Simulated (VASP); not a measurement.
Crystal: SnO.

```
CELL_PARAMETERS angstrom
3.81370 0.00000 0.00000
0.00000 3.81370 0.00000
0.00000 0.00000 4.88691
ATOMIC_POSITIONS crystal
Sn 0.50000 0.00000 0.76463
Sn 0.00000 0.50000 0.23537
O 0.00000 0.00000 0.00000
O 0.50000 0.50000 0.00000
```

Base run:

| Item | Value |
| --- | --- |
| Program | VASP 6.6.1 |
| Functional | r2SCAN |
| Potentials or basis | VASP PAW PBE potentials, release 64 (Sn_d, O) |
| Cutoff | 520 eV |
| k mesh | 5 × 5 × 5 |
| Occupations | fermi-dirac, width 0.05 eV |
| Spin | non-collinear spin, zero start, spin-orbit coupling |
| Starting moments | [[0.0, 0.0, 0.0], [0.0, 0.0, 0.0], [0.0, 0.0, 0.0], [0.0, 0.0, 0.0]] μB |

Its results: pressure 0.1 GPa; net moment 0.00 μB per cell; largest force 0.013 eV/Å.

The run is repeated on the same cell with these changes: functional from r2SCAN to PBEsol; k mesh from 5 × 5 × 5 to 7 × 7 × 6. What comes out?

Pressure -0.3 GPa; net moment 0.00 μB per cell; largest force 0.162 eV/Å.

Several settings changed at once.

Caveats: the PAW data sets were made with another functional, which shifts forces and pressure a little.

Wall-clock times with 4 atoms in the input: PBEsol single point with spin-orbit coupling, 10 min; r2SCAN single point with spin-orbit coupling, 20 min. They ran on one MPI rank of Intel Xeon 8259CL. Launch command: `mpirun -np 1 vasp_ncl > vasp.out`. Each time covers all that its run computed. The hosts were shared with other jobs, which can slow a run.
